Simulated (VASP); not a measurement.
Here is a VASP 6.6.1 calculation.

File INCAR:

```
SYSTEM = ZnS
PREC = Accurate
ENCUT = 400
EDIFF = 1E-8
ISMEAR = -1
SIGMA = 0.01
LREAL = .FALSE.
LASPH = .TRUE.
NELM = 120
ALGO = Normal
ISIF = 2
LWAVE = .FALSE.
LCHARG = .FALSE.
GGA = PS
LEFG = .TRUE.
NBANDS = 16
GGA_COMPAT = .FALSE.
```

The input KPOINTS:

```
Automatic mesh
0
G
  8 8 8
  0 0 0
```

POSCAR

```
ZnS
1.0
    0.0000000000      2.7046500000      2.6235105000
    2.7046500000      0.0000000000      2.6235105000
    2.7046500000      2.7046500000      0.0000000000
Zn S
1 1
Direct
    0.0000000000      0.0000000000      0.0000000000
    0.7500000000      0.7500000000      0.7500000000
```

Potentials or basis: VASP PAW PBE potentials, release 64 (Zn, S).

Run with:

```console
$ cat potpaw_PBE.64/Zn/POTCAR potpaw_PBE.64/S/POTCAR > POTCAR
$ mpirun -np 1 vasp_std > vasp.out
```

Problem. What does it give for the band gap on the k mesh?

Solution. 2.02 eV.

Problem. Predict the pressure.

Solution. 0.0 GPa.

Stress tensor (GPa, compression positive):
```
-0.40  0.00  0.00
 0.00 -0.40  0.00
 0.00  0.00  0.80
```

Caveat: the cell differs from its parent crystal (zz strain of -3 %); without QUAD_EFG the Cq values of the log hold for a quadrupole moment of 1 mb, not for the nuclei; the PAW data sets were made with another functional, which shifts forces and pressure a little.

Run time: the VASP run behind this (2 atoms in its input) took 60 s on one MPI rank of Intel Xeon 8259CL. The host was shared with other jobs.
